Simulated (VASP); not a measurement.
# GaP (I-4m2) in VASP: single point with HSE06

Aim: the single point of GaP with HSE06.

All numbers are computed with VASP 6.6.1; they aren't measurements. Logs are shortened: lines on timing, memory, paths and dates and some standing lists are left out, and cuts for length are marked.

### Step 1. The cell of the first run

The structure is tetragonal, space group I-4m2 (No. 119). The conventional cell has a = 3.654 Å, b = 3.654 Å, c = 5.687 Å, α = 90.00°, β = 90.00°, γ = 90.00°. Within 3.1 Å of Ga (site symmetry -4m2) lie 4 P at 2.32 Å. Within 3.1 Å of P (site symmetry -4m2) lie 4 Ga at 2.32 Å.

### Step 2. Single point, HSE06 (epitaxial xy strain -5.2%)

File POSCAR:

```
GaP
1.0
    0.0000000000      2.5836785323      2.8436917576
    2.5836785323      0.0000000000      2.8436917576
    2.5836785323      2.5836785323      0.0000000000
Ga P
1 1
Direct
    0.0000000000      0.0000000000      0.0000000000
    0.2500000000      0.2500000000      0.2500000000
```

File INCAR.step1:

```
SYSTEM = GaP
PREC     = Accurate       ! precision mode
ENCUT    = 400            ! plane-wave cutoff, eV
EDIFF    = 1E-5           ! SCF threshold, eV
ISMEAR   = 0              ! smearing method
SIGMA    = 0.01           ! smearing width, eV
LREAL    = .FALSE.        ! projectors in reciprocal space
LASPH    = .TRUE.         ! aspherical terms in the spheres
NELM     = 120            ! most SCF steps
ALGO     = Normal         ! electronic algorithm
ISIF     = 2              ! what is computed and relaxed
LWAVE    = .TRUE.         ! write WAVECAR
LCHARG   = .FALSE.        ! write CHGCAR
GGA      = PE             ! functional
NBANDS   = 16             ! bands
GGA_COMPAT= .FALSE.
```

File INCAR.step2:

```
SYSTEM = GaP
PREC     = Accurate       ! precision mode
ENCUT    = 400            ! plane-wave cutoff, eV
EDIFF    = 1E-6           ! SCF threshold, eV
ISMEAR   = 0              ! smearing method
SIGMA    = 0.01           ! smearing width, eV
LREAL    = .FALSE.        ! projectors in reciprocal space
LASPH    = .TRUE.         ! aspherical terms in the spheres
NELM     = 120            ! most SCF steps
ALGO     = Normal         ! electronic algorithm
ISIF     = 2              ! what is computed and relaxed
LWAVE    = .FALSE.        ! write WAVECAR
LCHARG   = .FALSE.        ! write CHGCAR
GGA      = PE             ! functional
LHFCALC  = .TRUE.         ! exact exchange
HFSCREEN = 0.2079         ! screening, 1/A
PRECFOCK = Normal       
ISTART   = 1            
NBANDS   = 16             ! bands
GGA_COMPAT= .FALSE.
```

File KPOINTS:

```
regular mesh
0
G
  6 6 6
  0 0 0
```

Potentials or basis: VASP PAW PBE potentials, release 64 (Ga_d, P).

Launch:

```console
$ cat potpaw_PBE.64/Ga_d/POTCAR potpaw_PBE.64/P/POTCAR > POTCAR
$ cp INCAR.step1 INCAR
$ mpirun -np 1 vasp_std > vasp.out
$ cp INCAR.step2 INCAR
$ mpirun -np 1 vasp_std > vasp.out
```

OUTCAR:

```text
SYSTEM = GaP
   PREC = Accurate
   ENCUT = 400
   EDIFF = 1E-6
   ISMEAR = 0
   LREAL = .FALSE.
   LASPH = .TRUE.
   NELM = 120
   ISIF = 2
   GGA = PE
   LHFCALC = .TRUE.
   HFSCREEN = 0.2079
   PRECFOCK = Normal
   ISTART = 1

 ion  position               nearest neighbor table
   1  0.000  0.000  0.000-   2 2.32   2 2.32   2 2.32   2 2.32
   2  0.250  0.250  0.250-   1 2.32   1 2.32   1 2.32   1 2.32

  LATTYP: Found a body centered tetragonal cell.
 ALAT       =     3.6538732212
 C/A-ratio  =     1.5565355367

  Lattice vectors:

 A1 = (  -2.5836785323,   0.0000000000,   2.8436917576)
 A2 = (   2.5836785323,   0.0000000000,   2.8436917576)
 A3 = (   0.0000000000,   2.5836785323,  -2.8436917576)

Analysis of symmetry for initial positions (statically):
=====================================================================
 Subroutine PRICEL returns:
 Original cell was already a primitive cell.

 Routine SETGRP: Setting up the symmetry group for a
 body centered tetragonal supercell.

 Subroutine GETGRP returns: Found  8 space group operations
 (whereof  8 operations were pure point group operations)
 out of a pool of 16 trial point group operations.

The static configuration has the point symmetry D_2d.

Analysis of symmetry for dynamics (positions and initial velocities):
=====================================================================
 Subroutine PRICEL returns:
 Original cell was already a primitive cell.

 Routine SETGRP: Setting up the symmetry group for a
 body centered tetragonal supercell.

 Subroutine GETGRP returns: Found  8 space group operations
 (whereof  8 operations were pure point group operations)
 out of a pool of 16 trial point group operations.

The dynamic configuration has the point symmetry D_2d.

 Subroutine INISYM returns: Found  8 space group operations
 (whereof  8 operations are pure point group operations),
 and found     1 'primitive' translations

----------------------------------------------------------------------------------------

                                     Primitive cell

  volume of cell :      37.9655

  direct lattice vectors                    reciprocal lattice vectors
     0.000000000  2.583678532  2.843691758    -0.193522528  0.193522528  0.175827777
     2.583678532  0.000000000  2.843691758     0.193522528 -0.193522528  0.175827777
     2.583678532  2.583678532  0.000000000     0.193522528  0.193522528 -0.175827777

  length of vectors
     3.842131904  3.842131904  3.653873221     0.325295780  0.325295780  0.325295780

  position of ions in fractional coordinates (direct lattice)
     0.000000000  0.000000000  0.000000000
     0.250000000  0.250000000  0.250000000

  ion indices of the primitive-cell ions
   primitive index   ion index
                 1           1
                 2           2

----------------------------------------------------------------------------------------

 KPOINTS: regular mesh

Automatic generation of k-mesh.
 Grid dimensions read from file:
 generate k-points for:    6    6    6

 Generating k-lattice:

  Cartesian coordinates                     Fractional coordinates (reciprocal lattice)
    -0.032253755  0.032253755  0.029304629     0.166666667  0.000000000  0.000000000
     0.032253755 -0.032253755  0.029304629     0.000000000  0.166666667  0.000000000
     0.032253755  0.032253755 -0.029304629    -0.000000000 -0.000000000  0.166666667

  Length of vectors
     0.054215963  0.054215963  0.054215963

  Shift w.r.t. Gamma in fractional coordinates (k-lattice)
     0.000000000  0.000000000  0.000000000

 Subroutine IBZKPT returns following result:
 ===========================================

 Found     30 irreducible k-points:

 Following reciprocal coordinates:
            Coordinates               Weight
  0.000000  0.000000  0.000000      1.000000
  0.166667  0.000000  0.000000      8.000000
  0.333333 -0.000000  0.000000      8.000000
  0.500000  0.000000  0.000000      4.000000
  0.166667  0.166667  0.000000      2.000000
  0.333333  0.166667  0.000000      8.000000
[... 16 lines left out ...]
  0.333333  0.000000  0.333333      4.000000
  0.500000  0.000000  0.333333     16.000000
 [... further k-points ...]
   k-points           NKPTS =     30   k-points in BZ     NKDIM =    216   number of bands    NBANDS=     16
   number of dos      NEDOS =    301   number of ions     NIONS =      2
   total plane-waves  NPLWV =  18816
   dimension x,y,z NGX =    28 NGY =   28 NGZ =   24
   dimension x,y,z NGXF=    56 NGYF=   56 NGZF=   48
   ions per type =               1   1
   NGX,Y,Z   is equivalent  to a cutoff of  12.12, 12.12, 10.92 a.u.
   NGXF,Y,Z  is equivalent  to a cutoff of  24.23, 24.23, 21.84 a.u.
 SYSTEM =  GaP
   PREC   = accura    normal or accurate (medium, high low for compatibility)
   ISTART =      1    job   : 0-new  1-cont  2-samecut
   ICHARG =      0    charge: 1-file 2-atom 10-const
   ISPIN  =      1    spin polarized calculation?
   LNONCOLLINEAR =      F non collinear calculations
   LSORBIT =      F    spin-orbit coupling
   LASPH  =      T    aspherical Exc in radial PAW
   ENCUT  =  400.0 eV  29.40 Ry    5.42 a.u.   6.27  6.27  5.96*2*pi/ulx,y,z
   NELM   =    120;   NELMIN=  2; NELMDL=  0     # of ELM steps
   EDIFF  = 0.1E-05   stopping-criterion for ELM
   LREAL  =      F    real-space projection
   EDIFFG = 0.1E-04   stopping-criterion for IOM
   NSW    =      0    number of steps for IOM
   IBRION =     -1    ionic relax: 0-MD 1-quasi-New 2-CG
   NFREE  =      0    steps in history (QN), initial steepest desc. (CG)
   ISIF   =      2    stress and relaxation
   ISYM   =      3    0-nonsym 1-usesym 2-fastsym
   POTIM  = 0.5000    time-step for ionic-motion
   TEBEG  =    0.0;   TEEND  =   0.0 temperature during run
   PSTRESS=    0.0 pullay stress
   NELECT =      18.0000    total number of electrons
   NUPDOWN=      -1.0000    fix difference up-down
   EMIN   =  10.00;   EMAX   =-10.00  energy-range for DOS
   EFERMI =   0.00;   METHOD = LEGACY
   ISMEAR =     0;   SIGMA  =   0.01  broadening in eV -4-tet -1-fermi 0-gaus
   EFERMI_NEDOS =   21; number of points for ismear=-14 and -15
   IALGO  =     38    algorithm
   IMIX   =      1    mixing-type and parameters
     AMIX     =   0.40;   BMIX     =  1.00
     AMIX_MAG =   1.60;   BMIX_MAG =  1.00
  volume/ion in A,a.u.               =      18.98       128.10
  Fermi-wavevector in a.u.,A,eV,Ry     =   1.276544  2.412319 22.171578  1.629565
  Thomas-Fermi vector in A             =   2.409194
   LORBIT       =      0    0 simple, 1 ext, 2 COOP (PROOUT), +10 PAW based schemes
   GGA     = PE    functional components
   LHFCALC =     T    Hartree Fock is set to
   PRECFOCK=normal    Normal, Fast or Accurate (Low or Medium for compatibility)
   ENCUT4O =  -1.0   cutoff for four orbital integrals eV
   NKREDX  =     1    reduce k-point grid by
   NKREDY  =     1    reduce k-point grid by
   NKREDZ  =     1    reduce k-point grid by
   AEXX    =    0.2500 exact exchange contribution
   HFSCREEN=    0.2079 screening length (either q_TF or 0.3 A-1)
   HFSCREENC=   0.2079 screening length for correlation (either q_TF or 0.3 A-1)
   ENCUTFOCK=  -1.0 apply spherical cutoff to Coloumb kernel
   IVDW    =     0    specifies the selected vdW correction
   LEPSILON=     F    determine dielectric tensor
   LRPA    =     F    only Hartree local field effects (RPA)
 non-spin polarized calculation
 Gauss-broadening in eV      SIGMA  =   0.01
  energy-cutoff  :      400.00
  volume of cell :       37.97
 maximum number of plane-waves:       704
 NGX is ok and might be reduce to    28

 number of electron      17.9999997 magnetization

 Free energy of the ion-electron system (eV)
  ---------------------------------------------------
  ext. energy  EPLUGINS =         0.00000000
  ---------------------------------------------------
  free energy    TOTEN  =       -10.65251484 eV

  energy without entropy =      -10.65251484  energy(sigma->0) =      -10.65251484

 E-fermi :   5.2391     XC(G=0):  -8.3943

 val. band max:        5.1220146231   @ k =   0.0000   0.0000   0.0000
 cond. band min:       6.8215115301   @ k =   0.5000   0.0000   0.5000
 fundamental gap:      1.6994969070
 Fermi energy:         5.2390704671

 k-point     1 :       0.0000    0.0000    0.0000
  band No.  band energies     occupation
      1     -12.2896      2.00000
      2     -12.2581      2.00000
      3     -12.2581      2.00000
      4     -12.1582      2.00000
      5     -12.1459      2.00000
      6      -9.4036      2.00000
[... 8 lines left out ...]
     15      15.2879      0.00000
     16      16.9133      0.00000

 k-point     2 :       0.1667    0.0000    0.0000
  band No.  band energies     occupation
      1     -12.2937      2.00000
      2     -12.2646      2.00000
      3     -12.2497      2.00000
      4     -12.1602      2.00000
      5     -12.1433      2.00000
      6      -8.9903      2.00000
[... 8 lines left out ...]
     15      15.6059      0.00000
     16      16.4798      0.00000

 k-point     3 :       0.3333   -0.0000    0.0000
  band No.  band energies     occupation
      1     -12.3254      2.00000
      2     -12.2552      2.00000
      3     -12.2362      2.00000
      4     -12.1610      2.00000
      5     -12.1344      2.00000
      6      -7.8719      2.00000
[... 8 lines left out ...]
     15      15.7649      0.00000
     16      16.6136      0.00000

 k-point     4 :       0.5000    0.0000    0.0000
  band No.  band energies     occupation
      1     -12.3428      2.00000
      2     -12.2501      2.00000
      3     -12.2312      2.00000
      4     -12.1595      2.00000
      5     -12.1278      2.00000
      6      -6.9424      2.00000
[... 8 lines left out ...]
     15      17.7305      0.00000
     16      18.3743      0.00000
[... 324 lines left out ...]
 k-point    22 :      -0.3333    0.5000    0.1667
  band No.  band energies     occupation
      1     -12.3673      2.00000
      2     -12.2167      2.00000
      3     -12.1993      2.00000
      4     -12.1609      2.00000
      5     -12.1485      2.00000
      6      -6.0091      2.00000
[... 8 lines left out ...]
     15      18.1462      0.00000
     16      20.1214      0.00000

 k-point    23 :       0.3333    0.0000    0.3333
  band No.  band energies     occupation
      1     -12.3545      2.00000
      2     -12.2228      2.00000
      3     -12.2133      2.00000
      4     -12.1908      2.00000
      5     -12.1251      2.00000
      6      -7.2214      2.00000
[... 8 lines left out ...]
     15      17.5060      0.00000
     16      21.3934      0.00000

 k-point    24 :       0.5000    0.0000    0.3333
  band No.  band energies     occupation
      1     -12.3659      2.00000
      2     -12.2155      2.00000
      3     -12.2065      2.00000
      4     -12.1915      2.00000
      5     -12.1229      2.00000
      6      -6.1675      2.00000
[... 8 lines left out ...]
     15      18.3705      0.00000
     16      20.5565      0.00000

 [... further k-points ...]

------------------------ aborting loop because EDIFF is reached ----------------------------------------

  FORCE on cell =-STRESS in cart. coord.  units (eV):
  Direction    XX          YY          ZZ          XY          YZ          ZX
  --------------------------------------------------------------------------------------
  -------------------------------------------------------------------------------------
  Total        2.3111220      2.3111220      0.0992119      0.0000000      0.0000000      0.0000000
  in kB       97.5312929     97.5312929      4.1868259      0.0000000      0.0000000      0.0000000
  external PRESSURE =      66.4164705 kB  Pullay stress =       0.0000000 kB

 VOLUME and BASIS-vectors are now :
 -----------------------------------------------------------------------------
  energy-cutoff  :      400.00
  volume of cell :       37.97
      direct lattice vectors                 reciprocal lattice vectors
     0.000000000  2.583678532  2.843691758    -0.193522528  0.193522528  0.175827777
     2.583678532  0.000000000  2.843691758     0.193522528 -0.193522528  0.175827777
     2.583678532  2.583678532  0.000000000     0.193522528  0.193522528 -0.175827777

 POSITION                                       TOTAL-FORCE (eV/Angst)
 -----------------------------------------------------------------------------------
      0.00000      0.00000      0.00000        -0.000000     -0.000000      0.000000
      1.29184      1.29184      1.42185         0.000000      0.000000      0.000000
 -----------------------------------------------------------------------------------
    total drift:                                0.000014      0.000016     -0.000007

  FREE ENERGIE OF THE ION-ELECTRON SYSTEM (eV)
  ---------------------------------------------------
  free  energy   TOTEN  =       -10.6525148441 eV

  energy  without entropy=      -10.6525148441  energy(sigma->0) =      -10.65251484
```

Wall time 1.6 h (1 thread of Intel Xeon 8259CL, shared host); peak memory 0.27 GiB.

Results:

```yaml
Free_energy: -10.6525 eV
Pressure: 6.6 GPa
Band_gap_on_the_k_mesh: 1.70 eV (least direct gap 3.06 eV)
```

Caveat: the cell differs from its parent crystal (epitaxial xy strain -5.2%); the stress differs along the axes, from 0 to 10 GPa; the PAW data sets were made with another functional, which shifts forces and pressure a little.
